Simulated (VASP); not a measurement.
A run of VASP 6.6.1:

The input INCAR:

```
SYSTEM = TaNiN2
PREC = Accurate
ENCUT = 520
EDIFF = 1E-6
ISMEAR = 1
SIGMA = 0.0145
LREAL = .FALSE.
LASPH = .TRUE.
NELM = 100
ALGO = Normal
ISIF = 2
LWAVE = .FALSE.
LCHARG = .TRUE.
GGA = PE
LELF = .TRUE.
LVHAR = .TRUE.
NBANDS = 24
ISYM = 0
```

File KPOINTS:

```
Automatic mesh
0
Gamma
  7 7 7
  0.5 0.5 0.5
```

File POSCAR:

```
TaNiN2
1.0
    3.1243073349     -0.0019658399     -0.0032921710
   -1.5638566410      2.7047463093      0.0032915863
   -0.0049671582     -1.7989844023      5.8219215463
Ta Ni N
1 1 2
Direct
    0.5000000000      0.0000000000      0.5000000000
    0.0000000000      0.0000000000      0.0000000000
    0.1043555147      0.2104689182      0.3148244330
    0.8956444853      0.7895310818      0.6851755670
```

Potentials or basis: VASP PAW PBE potentials, release 64 (Ta_pv, Ni, N).

Run with:

```sh
$ cat potpaw_PBE.64/Ta_pv/POTCAR potpaw_PBE.64/Ni/POTCAR potpaw_PBE.64/N/POTCAR > POTCAR
$ mpirun -np 1 vasp_std > vasp.out
```

Hardware: 1 thread of AMD EPYC 7R43 64-Core Processor (Zen 3), with other jobs on the host.

Q: Estimate the wall time of this run.

A: It took 5.4 min on 1 thread of AMD EPYC 7R43 64-Core Processor (Zen 3), with other jobs on the host, peak memory 0.29 GiB. Counts: scf iterations 15, k points 172.
